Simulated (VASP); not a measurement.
MoSeS, 3 atoms in the cell. The cell holds a sheet with vacuum, 3 atoms: a = 3.237 Å, b = 3.237 Å, c = 19.213 Å, α = 90.00°, β = 90.00°, γ = 120.00°. 

- Program: VASP 6.6.1
- Task: single point
- Functional: PBEsol
- Potentials or basis: VASP PAW PBE potentials, release 64 (S, Mo_sv, Se)
- Cutoff: 400 eV
- k mesh: 12 × 12 × 1
- Occupations: gaussian, width 0.03 eV
- Spin: non-collinear spin, zero start, spin-orbit coupling
- Starting moments: [[0.0, 0.0, 0.0], [0.0, 0.0, 0.0], [0.0, 0.0, 0.0]] μB
- Dipole correction: yes
- Further INCAR settings: ALGO = Normal; EDIFF = 1e-06; NBANDS = 39; NELMDL = -8

Potentials or basis: VASP PAW PBE potentials, release 64 (S, Mo_sv, Se).

Run with:

```sh
$ cat potpaw_PBE.64/S/POTCAR potpaw_PBE.64/Mo_sv/POTCAR potpaw_PBE.64/Se/POTCAR > POTCAR
$ mpirun -np 1 vasp_ncl > vasp.out
```

Hardware: 1 thread of Oxide Virtual Turin-like Processor, on a shared host.

Task: Estimate the wall time of this run.

Result: Wall time 17 min on 1 thread of Oxide Virtual Turin-like Processor, on a shared host, peak memory 0.63 GiB. Counts: scf iterations 28, k points 31.
